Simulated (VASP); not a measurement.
# SiSn4 (Cmmm) in VASP: notebook, part 2 of 2

VASP 6.6.1.

**3. Single point, PBE**

This run uses another cell than the first one, of 27.08 Å³/atom.

INCAR

```
SYSTEM = SiSn4
ALGO = Fast
EDIFF = 1E-7
ENCUT = 520
GGA = PE
ISIF = 2
ISMEAR = 0
LASPH = .True.
LCHARG = .True.
LELF = .True.
LREAL = .False.
LVHAR = .True.
LWAVE = .False.
NBANDS = 38
NELM = 100
PREC = Accurate
SIGMA = 0.1
```

KPOINTS

```
k-points
0
Gamma
  6 6 10
  0 0 0
```

POSCAR

```
SiSn4
1.0
    3.9203963705     -4.4644545380      0.0000000000
    3.9203963705      4.4644545380      0.0000000000
    0.0000000000      0.0000000000      3.8686917111
Si Sn
1 4
Direct
    0.5000000000      0.5000000000      0.5000000000
    0.8087945453      0.1912054547      0.5000000000
    0.2446120864      0.2446120864      0.0000000000
    0.7553879136      0.7553879136      0.0000000000
    0.1912054547      0.8087945453      0.5000000000
```

Potentials or basis: VASP PAW PBE potentials, release 64 (Si, Sn_d).

The run is started by

```console
$ cat potpaw_PBE.64/Si/POTCAR potpaw_PBE.64/Sn_d/POTCAR > POTCAR
$ mpirun -np 1 vasp_std > vasp.out
```

OUTCAR:

```text
SYSTEM = SiSn4
   EDIFF = 1E-7
   ENCUT = 520
   GGA = PE
   ISIF = 2
   ISMEAR = 0
   LASPH = .True.
   LREAL = .False.
   NELM = 100
   PREC = Accurate

 ion  position               nearest neighbor table
   1  0.500  0.500  0.500-   2 2.76   5 2.76   4 2.78   3 2.78   3 2.78   4 2.78
   2  0.809  0.191  0.500-   1 2.76   3 3.21   4 3.21   3 3.21   4 3.21   5 3.41
   3  0.245  0.245  0.000-   1 2.78   1 2.78   5 3.21   2 3.21   2 3.21   5 3.21
   4  0.755  0.755  0.000-   1 2.78   1 2.78   5 3.21   2 3.21   2 3.21   5 3.21
   5  0.191  0.809  0.500-   1 2.76   3 3.21   4 3.21   3 3.21   4 3.21   2 3.41

  LATTYP: Found a base centered orthorhombic cell.
 ALAT       =     7.8407927410
 B/A-ratio  =     1.1387763165
 C/A-ratio  =     0.4934056847

  Lattice vectors:

 A1 = (   3.9203963705,  -4.4644545380,   0.0000000000)
 A2 = (   3.9203963705,   4.4644545380,   0.0000000000)
 A3 = (   0.0000000000,   0.0000000000,   3.8686917111)

Analysis of symmetry for initial positions (statically):
=====================================================================
 Subroutine PRICEL returns:
 Original cell was already a primitive cell.

 Routine SETGRP: Setting up the symmetry group for a
 base centered orthorhombic supercell.

 Subroutine GETGRP returns: Found  8 space group operations
 (whereof  8 operations were pure point group operations)
 out of a pool of  8 trial point group operations.

The static configuration has the point symmetry D_2h.

Analysis of symmetry for dynamics (positions and initial velocities):
=====================================================================
 Subroutine PRICEL returns:
 Original cell was already a primitive cell.

 Routine SETGRP: Setting up the symmetry group for a
 base centered orthorhombic supercell.

 Subroutine GETGRP returns: Found  8 space group operations
 (whereof  8 operations were pure point group operations)
 out of a pool of  8 trial point group operations.

The dynamic configuration has the point symmetry D_2h.

 Subroutine INISYM returns: Found  8 space group operations
 (whereof  8 operations are pure point group operations),
 and found     1 'primitive' translations

----------------------------------------------------------------------------------------

                                     Primitive cell

  volume of cell :     135.4230

  direct lattice vectors                    reciprocal lattice vectors
     3.920396370 -4.464454538  0.000000000     0.127538124 -0.111995765  0.000000000
     3.920396370  4.464454538  0.000000000     0.127538124  0.111995765  0.000000000
     0.000000000  0.000000000  3.868691711     0.000000000  0.000000000  0.258485316

  length of vectors
     5.941452855  5.941452855  3.868691711     0.169732214  0.169732214  0.258485316

  position of ions in fractional coordinates (direct lattice)
     0.500000000  0.500000000  0.500000000
     0.808794545  0.191205455  0.500000000
     0.244612086  0.244612086  0.000000000
     0.755387914  0.755387914  0.000000000
     0.191205455  0.808794545  0.500000000

  ion indices of the primitive-cell ions
   primitive index   ion index
                 1           1
                 2           2
                 3           3
[... 29 lines left out ...]
 Following reciprocal coordinates:
            Coordinates               Weight
  0.000000  0.000000  0.000000      1.000000
  0.166667  0.000000  0.000000      4.000000
  0.333333  0.000000  0.000000      4.000000
  0.500000  0.000000  0.000000      2.000000
  0.166667  0.166667  0.000000      2.000000
  0.333333  0.166667  0.000000      4.000000
[... 16 lines left out ...]
  0.333333  0.333333  0.100000      4.000000
  0.500000  0.333333  0.100000      8.000000
 [... further k-points ...]
   k-points           NKPTS =     78   k-points in BZ     NKDIM =     78   number of bands    NBANDS=     38
   number of dos      NEDOS =    301   number of ions     NIONS =      5
   total plane-waves  NPLWV =  69120
   dimension x,y,z NGX =    48 NGY =   48 NGZ =   30
   dimension x,y,z NGXF=    96 NGYF=   96 NGZF=   60
   ions per type =               1   4
   NGX,Y,Z   is equivalent  to a cutoff of  13.43, 13.43, 12.89 a.u.
   NGXF,Y,Z  is equivalent  to a cutoff of  26.86, 26.86, 25.78 a.u.
 SYSTEM =  SiSn4
   PREC   = accura    normal or accurate (medium, high low for compatibility)
   ISTART =      0    job   : 0-new  1-cont  2-samecut
   ICHARG =      2    charge: 1-file 2-atom 10-const
   ISPIN  =      1    spin polarized calculation?
   LNONCOLLINEAR =      F non collinear calculations
   LSORBIT =      F    spin-orbit coupling
   LASPH  =      T    aspherical Exc in radial PAW
   ENCUT  =  520.0 eV  38.22 Ry    6.18 a.u.  11.05 11.05  7.19*2*pi/ulx,y,z
   NELM   =    100;   NELMIN=  2; NELMDL= -5     # of ELM steps
   EDIFF  = 0.1E-06   stopping-criterion for ELM
   LREAL  =      F    real-space projection
   EDIFFG = 0.1E-05   stopping-criterion for IOM
   NSW    =      0    number of steps for IOM
   IBRION =     -1    ionic relax: 0-MD 1-quasi-New 2-CG
   NFREE  =      0    steps in history (QN), initial steepest desc. (CG)
   ISIF   =      2    stress and relaxation
   ISYM   =      2    0-nonsym 1-usesym 2-fastsym
   POTIM  = 0.5000    time-step for ionic-motion
   TEBEG  =    0.0;   TEEND  =   0.0 temperature during run
   PSTRESS=    0.0 pullay stress
   NELECT =      60.0000    total number of electrons
   NUPDOWN=      -1.0000    fix difference up-down
   EMIN   =  10.00;   EMAX   =-10.00  energy-range for DOS
   EFERMI =   0.00;   METHOD = LEGACY
   ISMEAR =     0;   SIGMA  =   0.10  broadening in eV -4-tet -1-fermi 0-gaus
   EFERMI_NEDOS =   21; number of points for ismear=-14 and -15
   IALGO  =     68    algorithm
   IMIX   =      4    mixing-type and parameters
     AMIX     =   0.40;   BMIX     =  1.00
     AMIX_MAG =   1.60;   BMIX_MAG =  1.00
  volume/ion in A,a.u.               =      27.08       182.78
  Fermi-wavevector in a.u.,A,eV,Ry     =   1.248038  2.358450 21.192413  1.557598
  Thomas-Fermi vector in A             =   2.382143
   LORBIT       =      0    0 simple, 1 ext, 2 COOP (PROOUT), +10 PAW based schemes
   GGA     = PE    functional components
   LHFCALC =     F    Hartree Fock is set to
   AEXX    =    0.0000 exact exchange contribution
   IVDW    =     0    specifies the selected vdW correction
   LEPSILON=     F    determine dielectric tensor
   LRPA    =     F    only Hartree local field effects (RPA)
 non-spin polarized calculation
 RMM-DIIS sequential band-by-band and
 Gauss-broadening in eV      SIGMA  =   0.10
  energy-cutoff  :      520.00
  volume of cell :      135.42
 maximum number of plane-waves:      3676
 NGX is ok and might be reduce to    48

 number of electron      60.0000010 magnetization

 Free energy of the ion-electron system (eV)
  ---------------------------------------------------
  ext. energy  EPLUGINS =         0.00000000
  ---------------------------------------------------
  free energy    TOTEN  =       -19.74400081 eV

  energy without entropy =      -19.73250114  energy(sigma->0) =      -19.73825098

 E-fermi :   7.1261     XC(G=0):  -9.9535

 val. band max:        7.1015775780   @ k =   0.1667   0.1667   0.3000
 cond. band min:       7.1487370203   @ k =  -0.3333   0.1667   0.2000
 fundamental gap:      0.0471594423
 Fermi energy:         7.1260671011

 k-point     1 :       0.0000    0.0000    0.0000
  band No.  band energies     occupation
      1     -14.3997      2.00000
      2     -14.3966      2.00000
      3     -14.3941      2.00000
      4     -14.3797      2.00000
      5     -14.3776      2.00000
      6     -14.3632      2.00000
[... 973 lines left out ...]
     37      11.1814      0.00000
     38      12.1895      0.00000

 [... further k-points ...]

------------------------ aborting loop because EDIFF is reached ----------------------------------------

  FORCE on cell =-STRESS in cart. coord.  units (eV):
  Direction    XX          YY          ZZ          XY          YZ          ZX
  --------------------------------------------------------------------------------------
  -------------------------------------------------------------------------------------
  Total       -0.0205445     -0.0849765     -0.0449116      0.0000000      0.0000000      0.0000000
  in kB       -0.2430605     -1.0053495     -0.5313447      0.0000000      0.0000000      0.0000000
  external PRESSURE =      -0.5932516 kB  Pullay stress =       0.0000000 kB

 VOLUME and BASIS-vectors are now :
 -----------------------------------------------------------------------------
  energy-cutoff  :      520.00
  volume of cell :      135.42
      direct lattice vectors                 reciprocal lattice vectors
     3.920396370 -4.464454538  0.000000000     0.127538124 -0.111995765  0.000000000
     3.920396370  4.464454538  0.000000000     0.127538124  0.111995765  0.000000000
     0.000000000  0.000000000  3.868691711     0.000000000  0.000000000  0.258485316

 POSITION                                       TOTAL-FORCE (eV/Angst)
 -----------------------------------------------------------------------------------
      3.92040      0.00000      1.93435        -0.000000      0.000000     -0.000000
      3.92040     -2.75720      1.93435        -0.000000      0.004893     -0.000000
      1.91795      0.00000      0.00000         0.000802      0.000000     -0.000000
      5.92284      0.00000      0.00000        -0.000802      0.000000     -0.000000
      3.92040      2.75720      1.93435        -0.000000     -0.004893      0.000000
 -----------------------------------------------------------------------------------
    total drift:                                0.000000      0.000000     -0.000000

  FREE ENERGIE OF THE ION-ELECTRON SYSTEM (eV)
  ---------------------------------------------------
  free  energy   TOTEN  =       -19.7440008116 eV

  energy  without entropy=      -19.7325011399  energy(sigma->0) =      -19.73825098
```

OSZICAR:

```text
N       E                     dE             d eps       ncg     rms          rms(c)
DAV:   1     0.604007314700E+03    0.60401E+03   -0.29825E+04  6060   0.232E+03
DAV:   2     0.644414558927E+02   -0.53957E+03   -0.52854E+03  5928   0.604E+02
DAV:   3    -0.159746189244E+02   -0.80416E+02   -0.78498E+02  6596   0.196E+02
DAV:   4    -0.199403403032E+02   -0.39657E+01   -0.39381E+01  6874   0.468E+01
DAV:   5    -0.200663307634E+02   -0.12599E+00   -0.12593E+00  7852   0.856E+00    0.402E+00
RMM:   6    -0.197628215587E+02    0.30351E+00   -0.51211E-01  6980   0.351E+00    0.225E+00
RMM:   7    -0.197464006509E+02    0.16421E-01   -0.17289E-01  7255   0.178E+00    0.983E-01
RMM:   8    -0.197432117901E+02    0.31889E-02   -0.27348E-02  7563   0.104E+00    0.137E-01
RMM:   9    -0.197438851633E+02   -0.67337E-03   -0.94452E-03  9382   0.534E-01    0.125E-01
RMM:  10    -0.197439618856E+02   -0.76722E-04   -0.14187E-03  9288   0.217E-01    0.832E-02
RMM:  11    -0.197439968643E+02   -0.34979E-04   -0.31337E-04  8346   0.945E-02    0.785E-03
RMM:  12    -0.197440010105E+02   -0.41462E-05   -0.85053E-05  9769   0.457E-02    0.834E-03
RMM:  13    -0.197440013979E+02   -0.38737E-06   -0.86626E-06  9865   0.145E-02    0.415E-03
RMM:  14    -0.197440010333E+02    0.36457E-06   -0.91993E-07  6549   0.658E-03    0.116E-03
RMM:  15    -0.197440008255E+02    0.20782E-06   -0.31039E-07  5353   0.357E-03    0.744E-04
RMM:  16    -0.197440008116E+02    0.13934E-07   -0.10004E-07  3710   0.248E-03
   1 F= -.19744001E+02 E0= -.19738251E+02  d E =-.114997E-01
```

Run time: 6.2 min. Hardware: 1 thread of AMD EPYC 9755, shared host; peak memory 0.42 GiB.

Results:

```yaml
Free_energy: -19.7440 eV
Pressure: -0.1 GPa
Largest_force: 0.005 eV/Å
Band_gap_on_the_k_mesh: zero (bands 30 and 31 overlap by 2.87 eV)
```

Forces in eV/Å, atoms in the order of the input:
```
Si   0.000  0.000  0.000
Sn   0.000  0.005  0.000
Sn   0.001  0.000  0.000
Sn  -0.001  0.000  0.000
Sn   0.000 -0.005  0.000
```

Levels at points of the mesh, in eV from the Fermi level:
| k point | band 26 | band 27 | band 28 | band 29 | band 30 | band 31 | band 32 | band 33 | band 34 | band 35 |
| --- | --- | --- | --- | --- | --- | --- | --- | --- | --- | --- |
| (0.00, 0.00, 0.00) | -3.58 | -2.82 | -1.39 | -1.24 | 0.04 | 2.39 | 2.54 | 3.21 | 3.26 | 3.51 |
| (0.50, 0.00, 0.00) | -4.04 | -0.73 | -0.59 | 0.34 | 0.40 | 0.86 | 1.03 | 2.90 | 3.32 | 3.46 |
| (0.50, 0.50, 0.00) | -1.05 | -0.66 | -0.55 | -0.42 | 0.10 | 1.31 | 1.44 | 1.75 | 2.02 | 2.37 |
| (0.00, 0.00, 0.50) | -3.54 | -3.53 | -1.53 | -1.11 | -1.00 | -0.96 | -0.60 | 0.89 | 1.06 | 1.10 |
| (0.50, 0.00, 0.50) | -3.62 | -2.33 | -2.00 | -1.86 | -1.76 | -1.64 | -0.42 | 1.32 | 3.13 | 3.25 |
| (0.50, 0.50, 0.50) | -4.60 | -4.59 | -3.61 | -0.23 | 0.78 | 1.49 | 2.04 | 2.23 | 2.51 | 2.74 |

Caveat: spin-orbit coupling is left out, which moves the levels of the heavy elements.

The gap in the log of VASP goes by the Fermi energy; the results here count the filled bands.